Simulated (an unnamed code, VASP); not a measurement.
# Two plane-wave programs on AlNi3

The input INCAR:

```
PREC     = Accurate       # precision mode
ENCUT    = 520            # plane-wave cutoff, eV
EDIFF    = 1E-7           # SCF threshold, eV
ISMEAR   = 0              # smearing method
SIGMA    = 0.15           # smearing width, eV
LREAL    = False          # projectors in reciprocal space
LASPH    = True           # aspherical terms in the spheres
NELM     = 100            # most SCF steps
ALGO     = Normal         # electronic algorithm
ISIF     = 2              # what is computed and relaxed
LWAVE    = False          # write WAVECAR
LCHARG   = False          # write CHGCAR
GGA      = CA             # functional
NBANDS   = 24             # bands
```

KPOINTS

```
regular mesh
0
Gamma
  14 14 14
```

The input POSCAR:

```
AlNi3
1.0
    0.0000000000      2.8742871579      2.8742871579
    2.8742871579      0.0000000000      2.8742871579
    2.8742871579      2.8742871579      0.0000000000
Al Ni
1 3
Direct
    0.5000000000      0.5000000000      0.5000000000
    0.2500000000      0.2500000000      0.2500000000
    0.0000000000      0.0000000000      0.0000000000
    0.7500000000      0.7500000000      0.7500000000
```

Input for the unnamed code:

```yaml
crystal:
  lattice:
    - [0.0, 2.8742871579, 2.8742871579]
    - [2.8742871579, 0.0, 2.8742871579]
    - [2.8742871579, 2.8742871579, 0.0]
  atoms:
    - { symbol: Al, position: [0.5, 0.5, 0.5] }
    - { symbol: Ni, position: [0.25, 0.25, 0.25] }
    - { symbol: Ni, position: [0.0, 0.0, 0.0] }
    - { symbol: Ni, position: [0.75, 0.75, 0.75] }
basis:
  ecutwfc: 520.0
kpoints:
  mp_grid: { grid: [14, 14, 14] }
hamiltonian:
  xc: lda
  pseudopotentials: { kind: paw, paw: { folder: soft_1 } }
scf:
  occupations: { method: gaussian, width: 0.15 }
  lower_state_search: "off"
output:
  forces: true
  stress: true
  eigenvalues: true
```

Alike in both runs: task single point; functional LDA; k mesh 14 × 14 × 14; occupations gaussian, width 0.15 eV; no spin polarisation.

```csv
,VASP,unnamed code
version,VASP 6.6.1,unnamed code
potentials or method,"VASP PAW LDA potentials, release 64 (Al, Ni), cutoff 520 eV","scalar-relativistic, plane waves, PAW"
valence electrons in the cell,33,57
```

|  | VASP | unnamed code | unnamed code less VASP |
| --- | --- | --- | --- |
| gap on the k mesh at the Fermi level (eV) | none | none | - |
| pressure (GPa) | -18.8 | -19.1 | -0.26 |

LDA's correlation is that of Perdew and Zunger in VASP and of Perdew and Wang (1992) in the unnamed code. A gap of «none» marks a metal or a gap that the smearing closes. VASP's potentials hold 33 valence electrons a cell and the unnamed code's 57, so a difference there can come from the potentials and not from the codes.

How long it took:

- unnamed code: 7.4 s of wall time on 4 threads of an Arm Neoverse N1, started by `dft run input.yaml --threads 4 --pin off --max-ram 8192MiB --backend cpu --events-out ev --progress --plain --runs-dir out`.

Each run was timed once on a host shared with other jobs, which can slow it. A run may also have computed things that aren't shown. The unnamed code was a development build.
